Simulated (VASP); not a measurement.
A run of VASP 6.6.1:

Contents of INCAR:

```
PREC = Accurate
ENCUT = 520
EDIFF = 1E-7
ISMEAR = 0
SIGMA = 0.15
LREAL = F
LASPH = T
NELM = 80
ALGO = Normal
ISIF = 2
LWAVE = F
LCHARG = F
GGA = PS
NBANDS = 51
```

KPOINTS

```
regular mesh
0
Gamma
  13 13 5
```

The input POSCAR:

```
Ge
1.0
    2.8378806839     -2.8378806839      0.0000000000
    2.8378806839      0.0000000000     -2.8378806839
    5.6757613678      5.6757613678      5.6757613678
Ge
6
Direct
    0.6666666667      0.6666666667      0.8333333333
    1.0000000000      0.0000000000      0.5000000000
    0.3333333333      0.3333333333      0.1666666667
    0.6666666667      0.6666666667      0.0833333333
    1.0000000000      1.0000000000      0.7500000000
    0.3333333333      0.3333333333      0.4166666667
```

Potentials or basis: VASP PAW PBE potentials, release 64 (Ge_d).

Command:

```bash
$ cat potpaw_PBE.64/Ge_d/POTCAR > POTCAR
$ mpirun -np 1 vasp_std > vasp.out
```

Hardware: 1 thread of Intel(R) Xeon(R) Platinum 8375C CPU @ 2.90GHz (Ice Lake) (shared host).

Problem. How long does it take, and how much memory?

Solution. Wall time 9 min on 1 thread of Intel(R) Xeon(R) Platinum 8375C CPU @ 2.90GHz (Ice Lake) (shared host), peak memory 0.54 GiB. Counts: scf iterations 15, k points 91.
